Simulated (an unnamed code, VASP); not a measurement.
## One calculation of Be, two programs

Contents of INCAR:

```
PREC = Accurate
ENCUT = 520
EDIFF = 1E-6
ISMEAR = -1
SIGMA = 0.1
LREAL = False
LASPH = True
NELM = 80
ALGO = Normal
ISIF = 2
LWAVE = False
LCHARG = True
GGA = CA
LELF = True
LVHAR = True
NBANDS = 10
```

File KPOINTS:

```
Automatic mesh
0
Gamma
  12 12 16
```

File POSCAR:

```
Be
1.0
    3.5190826708      0.0000000000      0.0000000000
   -1.7595413354      3.0476149909      0.0000000000
    0.0000000000      0.0000000000      2.1489083260
Be
3
Direct
    1.0000000000      1.0000000000      1.0000000000
    0.3333333333      0.6666666667      0.5000000000
    0.6666666667      0.3333333333      0.5000000000
```

Input for the unnamed code:

```yaml
crystal:
  lattice:
    - [3.5190826708, 0.0, 0.0]
    - [-1.7595413354, 3.0476149909, 0.0]
    - [0.0, 0.0, 2.148908326]
  atoms:
    - { symbol: Be, position: [1.0, 1.0, 1.0] }
    - { symbol: Be, position: [0.3333333333, 0.6666666667, 0.5] }
    - { symbol: Be, position: [0.6666666667, 0.3333333333, 0.5] }
hamiltonian:
  xc: lda
  pseudopotentials:
    kind: paw
    paw:
      Be: "pseudopotentials/Be.paw"
basis:
  ecutwfc: 420
  fft_grid_basis: typed
kpoints:
  mp_grid: { grid: [12, 12, 16], shift: [0, 0, 0] }
magnetization:
  spin_polarized: false
scf:
  occupations: { method: fermi_dirac, width: 0.1 }
  lower_state_search: "off"
output:
  stress: true
  write_density: true
  write_potential: true
  elf: true
  volumetric_format: npy
```

Alike in both runs: task single point; functional LDA; k mesh 12 × 12 × 16; occupations fermi-dirac, width 0.1 eV; no spin polarisation.

|  | VASP | unnamed code |
| --- | --- | --- |
| version | VASP 6.6.1 | unnamed code |
| potentials or method | VASP PAW LDA potentials, release 64 (Be), cutoff 520 eV | plane waves (420 eV) with PAW, scalar-relativistic |
| valence electrons in the cell | 6 | 6 |

```csv
,VASP,unnamed code,unnamed code less VASP
pressure (GPa),0.4,0.0,-0.42
"traceless stress, the component that is largest in VASP (GPa)",0.34,0.34,+0.007
```

LDA's correlation is that of Perdew and Zunger in VASP and of Perdew and Wang (1992) in the unnamed code.

How long it took:

|  | unnamed code | VASP |
| --- | --- | --- |
| wall time | 1.9 s | not given |
| run on | 2 threads | 1 core |
| processor | Intel Xeon Platinum 8259CL (Skylake/Cascade Lake) | Intel Xeon 6975P-C (Granite Rapids) |
| launch command | not recorded | `mpirun -np 1 vasp_std > vasp.out` |

Each run was timed once on a host shared with other jobs, which can slow it. A run may also have computed things that aren't shown. The unnamed code was a development build.
